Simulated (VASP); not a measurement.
Here is a VASP 6.6.1 calculation.

The input INCAR:

```
SYSTEM = Mg
PREC = Accurate
ENCUT = 600
EDIFF = 1E-7
ISMEAR = 0
SIGMA = 0.1
LREAL = .False.
LASPH = .True.
NELM = 120
ALGO = Normal
ISIF = 3
LWAVE = .False.
LCHARG = .False.
GGA = PS
IVDW = 13
IBRION = 2
NSW = 100
EDIFFG = -0.002
GGA_COMPAT = .False.
NELMIN = 4
```

The input KPOINTS:

```
Automatic mesh
0
Gamma
  15 15 8
  0 0 0
```

Contents of POSCAR:

```
Mg
1.0
    3.1800000000      0.0000000000      0.0000000000
   -1.5900000000      2.7539608000      0.0000000000
    0.0000000000      0.0000000000      5.1600000000
Mg
2
Direct
    0.3333333000      0.6666667000      0.2500000000
    0.6666667000      0.3333333000      0.7500000000
```

Potentials or basis: VASP PAW PBE potentials, release 64 (Mg).

Launch:

```sh
$ cat potpaw_PBE.64/Mg/POTCAR > POTCAR
$ mpirun -np 1 vasp_std > vasp.out
```

Predict the space group after relaxing (to 0.1 Å).

P6_3/mmc (No. 194).

Predict the band gap on the k mesh.

zero (bands 2 and 3 overlap by 2.01 eV).

What does it give for the dispersion energy per atom?

-0.045 eV.

Estimate the relaxed volume.

22.28 Å³/atom.

The path:
| step | energy change (eV) | largest force (eV/Å) | pressure (GPa) | volume (Å³) |
| --- | --- | --- | --- | --- |
| 1 | 0.0000 | 0.0000 | -0.53 | 45.19 |
| 2 | -0.0015 | 0.0000 | -0.13 | 44.71 |
| 3 | -0.0018 | 0.0000 | 0.09 | 44.46 |
| 4 | -0.0019 | 0.0000 | 0.04 | 44.52 |
| 5 | -0.0019 | 0.0000 | -0.01 | 44.57 |

Caveat: the PAW data sets were made with another functional, which shifts forces and pressure a little.

Timing: the PBEsol+D4 cell relaxation behind this (2 atoms in its input) took 2.1 min on one MPI rank of Intel Xeon 8481C. The host was shared with other jobs, which can slow a run.
